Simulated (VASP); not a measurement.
A run of VASP 6.6.1 is set up as follows.

File INCAR:

```
SYSTEM = Cl
ALGO = Normal
DIPOL = 0.5 0.5 0.620
EDIFF = 1E-7
ENCUT = 520
GGA = PE
IDIPOL = 3
ISIF = 2
ISMEAR = 0
ISPIN = 2
IVDW = 12
LASPH = .TRUE.
LCHARG = .FALSE.
LDIPOL = .TRUE.
LORBIT = 11
LREAL = .FALSE.
LWAVE = .FALSE.
MAGMOM = 1
NBANDS = 14
NELM = 150
PREC = Accurate
SIGMA = 0.05
```

Contents of KPOINTS:

```
k-points
0
G
  3 3 1
  0 0 0
```

Contents of POSCAR:

```
Cl
1.0
    5.9085268479      0.0000000000      0.0000000000
    0.0000000000      6.5169368653      0.0000000000
    0.0000000000      0.0000000000     23.8081649910
Cl
1
Direct
    0.7500000000      0.0709514463      0.6198540141
```

Potentials or basis: VASP PAW PBE potentials, release 64 (Cl).

Launch:

```console
$ cat potpaw_PBE.64/Cl/POTCAR > POTCAR
$ mpirun -np 1 vasp_std > vasp.out
```

Predict the dispersion energy per atom.

-0.003 eV.

Predict the net moment.

1.00 μB per cell.

Estimate the site moments.

Cl +0.71 μB.

Predict the gap between the frontier levels.

zero (filled and empty bands overlap).

The PBE+D3(BJ) single point behind this took 6.2 min (wall time) on one MPI rank of AMD EPYC 7R13. The host was shared, so the time is rough.
